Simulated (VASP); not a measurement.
# WSe2 in VASP: notebook

WSe2 is run at these levels: PBE+D3(BJ); tasks: single point.

All numbers are computed with VASP 6.6.1; they aren't measurements. Logs are shortened: lines on timing, memory, paths and dates and some standing lists are left out, and cuts for length are marked.

## 1. The cell of the first run

The cell holds a slab with vacuum, 6 atoms: a = 3.285 Å, b = 3.285 Å, c = 24.239 Å, α = 90.00°, β = 90.00°, γ = 120.00°.

## 2. Single point, PBE+D3(BJ)

INCAR

```
PREC = Accurate
ENCUT = 520
EDIFF = 1E-7
ISMEAR = 0
SIGMA = 0.05
LREAL = F
LASPH = T
NELM = 60
ALGO = Normal
ISIF = 2
LWAVE = F
LCHARG = F
LDIPOL = T
IDIPOL = 3
DIPOL = 0.5 0.5 0.407
GGA = PE
IVDW = 12
NBANDS = 35
```

KPOINTS

```
Automatic mesh
0
Gamma
  9 9 1
```

POSCAR

```
WSe2
1.0
    3.2854929709      0.0000000000      0.0000000000
   -1.6427464855      2.8453203767      0.0000000000
    0.0000000000      0.0000000000     24.2386466774
Se W
4 2
Direct
    0.3333333333      0.6666666667      0.1856539294
    0.3333333333      0.6666666667      0.3246601777
    0.3333333333      0.6666666667      0.4900984571
    0.3333333333      0.6666666667      0.6291047054
    0.6666666667      0.3333333333      0.2551570536
    0.0000000000      1.0000000000      0.5596015813
```

Potentials or basis: VASP PAW PBE potentials, release 64 (Se, W_sv).

The run is started by

```sh
cat potpaw_PBE.64/Se/POTCAR potpaw_PBE.64/W_sv/POTCAR > POTCAR
mpirun -np 1 vasp_std > vasp.out
```

OUTCAR:

```text
PREC = Accurate
   ENCUT = 520
   EDIFF = 1E-7
   ISMEAR = 0
   LREAL = F
   LASPH = T
   NELM = 60
   ISIF = 2
   GGA = PE
   IVDW = 12
 IVDW          = 12

 ion  position               nearest neighbor table
   1  0.333  0.667  0.186-   5 2.54   5 2.54   5 2.54
   2  0.333  0.667  0.325-   5 2.54   5 2.54   5 2.54
   3  0.333  0.667  0.490-   6 2.54   6 2.54   6 2.54
   4  0.333  0.667  0.629-   6 2.54   6 2.54   6 2.54
   5  0.667  0.333  0.255-   2 2.54   2 2.54   2 2.54   1 2.54   1 2.54   1 2.54
   6  0.000  0.000  0.560-   4 2.54   4 2.54   4 2.54   3 2.54   3 2.54   3 2.54

  LATTYP: Found a hexagonal cell.
 ALAT       =     3.2854929709
 C/A-ratio  =     7.3774763459

  Lattice vectors:

 A1 = (   3.2854929709,   0.0000000000,   0.0000000000)
 A2 = (  -1.6427464855,   2.8453203767,   0.0000000000)
 A3 = (   0.0000000000,   0.0000000000,  24.2386466774)

Analysis of symmetry for initial positions (statically):
=====================================================================
 Subroutine PRICEL returns:
 Original cell was already a primitive cell.

 Routine SETGRP: Setting up the symmetry group for a
 hexagonal supercell.

 Subroutine GETGRP returns: Found 12 space group operations
 (whereof  6 operations were pure point group operations)
 out of a pool of 24 trial point group operations.

The static configuration has the point symmetry C_3v.
 The point group associated with its full space group is D_3d.

Analysis of symmetry for dynamics (positions and initial velocities):
=====================================================================
 Subroutine PRICEL returns:
 Original cell was already a primitive cell.

 Routine SETGRP: Setting up the symmetry group for a
 hexagonal supercell.

 Subroutine GETGRP returns: Found 12 space group operations
 (whereof  6 operations were pure point group operations)
 out of a pool of 24 trial point group operations.

The dynamic configuration has the point symmetry C_3v.
 The point group associated with its full space group is D_3d.

 Subroutine INISYM returns: Found 12 space group operations
 (whereof  6 operations are pure point group operations),
 and found     1 'primitive' translations

----------------------------------------------------------------------------------------

                                     Primitive cell

  volume of cell :     226.5897

  direct lattice vectors                    reciprocal lattice vectors
     3.285492971  0.000000000  0.000000000     0.304368327  0.175727136  0.000000000
    -1.642746486  2.845320377  0.000000000     0.000000000  0.351454271  0.000000000
     0.000000000  0.000000000 24.238646677     0.000000000  0.000000000  0.041256429

  length of vectors
     3.285492971  3.285492971 24.238646677     0.351454271  0.351454271  0.041256429

  position of ions in fractional coordinates (direct lattice)
     0.333333333  0.666666667  0.185653929
     0.333333333  0.666666667  0.324660178
     0.333333333  0.666666667  0.490098457
     0.333333333  0.666666667  0.629104705
     0.666666667  0.333333333  0.255157054
     0.000000000  0.000000000  0.559601581

  ion indices of the primitive-cell ions
   primitive index   ion index
                 1           1
                 2           2
                 3           3
                 4           4
                 5           5
                 6           6

----------------------------------------------------------------------------------------

 KPOINTS: Automatic mesh

Automatic generation of k-mesh.
 Grid dimensions read from file:
 generate k-points for:    9    9    1

 Generating k-lattice:

  Cartesian coordinates                     Fractional coordinates (reciprocal lattice)
     0.033818703  0.019525237  0.000000000     0.111111111  0.000000000  0.000000000
     0.000000000  0.039050475  0.000000000     0.000000000  0.111111111  0.000000000
     0.000000000  0.000000000  0.041256429     0.000000000  0.000000000  1.000000000

  Length of vectors
     0.039050475  0.039050475  0.041256429

  Shift w.r.t. Gamma in fractional coordinates (k-lattice)
     0.000000000  0.000000000  0.000000000

 Subroutine IBZKPT returns following result:
 ===========================================

 Found     12 irreducible k-points:

 Following reciprocal coordinates:
            Coordinates               Weight
  0.000000  0.000000  0.000000      1.000000
  0.111111 -0.000000  0.000000      6.000000
  0.222222  0.000000  0.000000      6.000000
  0.333333 -0.000000  0.000000      6.000000
  0.444444  0.000000  0.000000      6.000000
  0.111111  0.111111  0.000000      6.000000
  0.222222  0.111111  0.000000     12.000000
  0.333333  0.111111  0.000000     12.000000
  0.444444  0.111111  0.000000      6.000000
  0.222222  0.222222  0.000000      6.000000
  0.333333  0.222222  0.000000     12.000000
  0.333333  0.333333  0.000000      2.000000
   k-points           NKPTS =     12   k-points in BZ     NKDIM =     12   number of bands    NBANDS=     35
   number of dos      NEDOS =    301   number of ions     NIONS =      6
   total plane-waves  NPLWV = 103680
   dimension x,y,z NGX =    24 NGY =   24 NGZ =  180
   dimension x,y,z NGXF=    48 NGYF=   48 NGZF=  360
   ions per type =               4   2
   NGX,Y,Z   is equivalent  to a cutoff of  12.14, 12.14, 12.35 a.u.
   NGXF,Y,Z  is equivalent  to a cutoff of  24.29, 24.29, 24.69 a.u.
 SYSTEM =  unknown system
   PREC   = accura    normal or accurate (medium, high low for compatibility)
   ISTART =      0    job   : 0-new  1-cont  2-samecut
   ICHARG =      2    charge: 1-file 2-atom 10-const
   ISPIN  =      1    spin polarized calculation?
   LNONCOLLINEAR =      F non collinear calculations
   LSORBIT =      F    spin-orbit coupling
   LASPH  =      T    aspherical Exc in radial PAW
   ENCUT  =  520.0 eV  38.22 Ry    6.18 a.u.   6.11  6.11 45.07*2*pi/ulx,y,z
   NELM   =     60;   NELMIN=  2; NELMDL= -5     # of ELM steps
   EDIFF  = 0.1E-06   stopping-criterion for ELM
   LREAL  =      F    real-space projection
   EDIFFG = 0.1E-05   stopping-criterion for IOM
   NSW    =      0    number of steps for IOM
   IBRION =     -1    ionic relax: 0-MD 1-quasi-New 2-CG
   NFREE  =      0    steps in history (QN), initial steepest desc. (CG)
   ISIF   =      2    stress and relaxation
   ISYM   =      2    0-nonsym 1-usesym 2-fastsym
   POTIM  = 0.5000    time-step for ionic-motion
   TEBEG  =    0.0;   TEEND  =   0.0 temperature during run
   PSTRESS=    0.0 pullay stress
   NELECT =      52.0000    total number of electrons
   NUPDOWN=      -1.0000    fix difference up-down
   EMIN   =  10.00;   EMAX   =-10.00  energy-range for DOS
   EFERMI =   0.00;   METHOD = LEGACY
   ISMEAR =     0;   SIGMA  =   0.05  broadening in eV -4-tet -1-fermi 0-gaus
   EFERMI_NEDOS =   21; number of points for ismear=-14 and -15
   IALGO  =     38    algorithm
   IMIX   =      4    mixing-type and parameters
     AMIX     =   0.40;   BMIX     =  1.00
     AMIX_MAG =   1.60;   BMIX_MAG =  1.00
  volume/ion in A,a.u.               =      37.76       254.85
  Fermi-wavevector in a.u.,A,eV,Ry     =   1.002296  1.894064 13.668371  1.004597
  Thomas-Fermi vector in A             =   2.134774
   LORBIT       =      0    0 simple, 1 ext, 2 COOP (PROOUT), +10 PAW based schemes
   GGA     = PE    functional components
   LHFCALC =     F    Hartree Fock is set to
   AEXX    =    0.0000 exact exchange contribution
   IVDW    =    12    specifies the selected vdW correction
   LEPSILON=     F    determine dielectric tensor
   LRPA    =     F    only Hartree local field effects (RPA)
 non-spin polarized calculation
 Gauss-broadening in eV      SIGMA  =   0.05
  energy-cutoff  :      520.00
  volume of cell :      226.59
 maximum number of plane-waves:      6144
   NGX = 13   NGY = 13   NGZ = 91

 dipolmoment           0.000000      0.000000     -0.000002 electrons x Angstroem

 number of electron      51.9999994 magnetization

 dipolmoment           0.000000      0.000000      0.000002 electrons x Angstroem

 Free energy of the ion-electron system (eV)
  ---------------------------------------------------
  ext. energy  EPLUGINS =         0.00000000
  ---------------------------------------------------
  free energy    TOTEN  =       -43.21403654 eV

  energy without entropy =      -43.21403654  energy(sigma->0) =      -43.21403654

 E-fermi :   1.3134     XC(G=0):  -6.3143

 val. band max:        0.8588110301   @ k =   0.3333   0.3333   0.0000
 cond. band min:       2.4661054453   @ k =   0.2222   0.1111   0.0000
 fundamental gap:      1.6072944152
 Fermi energy:         1.3134203809

 k-point     1 :       0.0000    0.0000    0.0000
  band No.  band energies     occupation
      1     -73.1793      2.00000
      2     -73.1792      2.00000
      3     -37.4251      2.00000
      4     -37.4250      2.00000
      5     -37.2906      2.00000
      6     -37.2906      2.00000
[... 27 lines left out ...]
     34       4.0227      0.00000
     35       5.1590      0.00000

 k-point     2 :       0.1111   -0.0000    0.0000
  band No.  band energies     occupation
      1     -73.1781      2.00000
      2     -73.1780      2.00000
      3     -37.4198      2.00000
      4     -37.4198      2.00000
      5     -37.3183      2.00000
      6     -37.3183      2.00000
[... 27 lines left out ...]
     34       4.1658      0.00000
     35       5.5925      0.00000
[... 340 lines left out ...]
     34       5.6122      0.00000
     35       6.1966      0.00000

 k-point    12 :       0.3333    0.3333    0.0000
  band No.  band energies     occupation
      1     -73.1675      2.00000
      2     -73.1675      2.00000
      3     -37.4650      2.00000
      4     -37.4649      2.00000
      5     -37.4416      2.00000
      6     -37.4415      2.00000
[... 27 lines left out ...]
     34       5.9924      0.00000
     35       6.5357      0.00000

------------------------ aborting loop because EDIFF is reached ----------------------------------------

 vacuum level on the upper side and lower side of the slab       (xc-potential included)        -0.088        -0.085

 Edisp (eV)   -2.23853

 E8    (eV) :    -1.0299

  FORCE on cell =-STRESS in cart. coord.  units (eV):
  Direction    XX          YY          ZZ          XY          YZ          ZX
  --------------------------------------------------------------------------------------
  -------------------------------------------------------------------------------------
  Total       0.02092     0.02092    -0.22646    -0.00000     0.00000    -0.00000
  in kB       0.14789     0.14789    -1.60124    -0.00000     0.00000    -0.00000
  external pressure =       -0.44 kB  Pullay stress =        0.00 kB

 VOLUME and BASIS-vectors are now :
 -----------------------------------------------------------------------------
  energy-cutoff  :      520.00
  volume of cell :      226.59
      direct lattice vectors                 reciprocal lattice vectors
     3.285492971  0.000000000  0.000000000     0.304368327  0.175727136  0.000000000
    -1.642746486  2.845320377  0.000000000     0.000000000  0.351454271  0.000000000
     0.000000000  0.000000000 24.238646677     0.000000000  0.000000000  0.041256429

 POSITION                                       TOTAL-FORCE (eV/Angst)
 -----------------------------------------------------------------------------------
     -0.00000      1.89688      4.50000        -0.000000      0.000000     -0.040937
     -0.00000      1.89688      7.86932        -0.000000      0.000000      0.107669
     -0.00000      1.89688     11.87932         0.000000      0.000000     -0.107669
     -0.00000      1.89688     15.24865         0.000000     -0.000000      0.040937
      1.64275      0.94844      6.18466         0.000000      0.000000      0.024336
      0.00000      0.00000     13.56399        -0.000000      0.000000     -0.024336
 -----------------------------------------------------------------------------------
    total drift:                               -0.000000     -0.000000      0.000176

  FREE ENERGIE OF THE ION-ELECTRON SYSTEM (eV)
  ---------------------------------------------------
  free  energy   TOTEN  =       -45.4525628520 eV

  energy  without entropy=      -45.4525628520  energy(sigma->0) =      -45.45256285

 vacuum level on the upper side and lower side of the slab         5.849         5.852
```

It took 91 s on 1 thread of Intel Xeon 6975P-C (Granite Rapids), shared host; peak memory 0.35 GiB.

What came out:

```yaml
Free_energy: -45.4526 eV
Largest_force: 0.108 eV/Å
Band_gap_on_the_k_mesh: 1.61 eV (least direct gap 1.67 eV)
Dispersion_energy_per_atom: -0.373 eV
```

Forces on the atoms (eV/Å):
```
Se   0.000  0.000 -0.041
Se   0.000  0.000  0.108
Se   0.000  0.000 -0.108
Se   0.000  0.000  0.041
W    0.000  0.000  0.024
W    0.000  0.000 -0.024
```

Levels at points of the mesh, in eV from the valence-band top:
| k point | band 23 | band 24 | band 25 | band 26 | band 27 | band 28 | band 29 | band 30 |
| --- | --- | --- | --- | --- | --- | --- | --- | --- |
| (0.00, 0.00, 0.00) | -1.17 | -1.17 | -0.55 | -0.22 | 2.98 | 2.98 | 3.00 | 3.00 |

Caveat: spin-orbit coupling is left out, which moves the levels of the heavy elements.

(Part 1 of 2 ends here.)
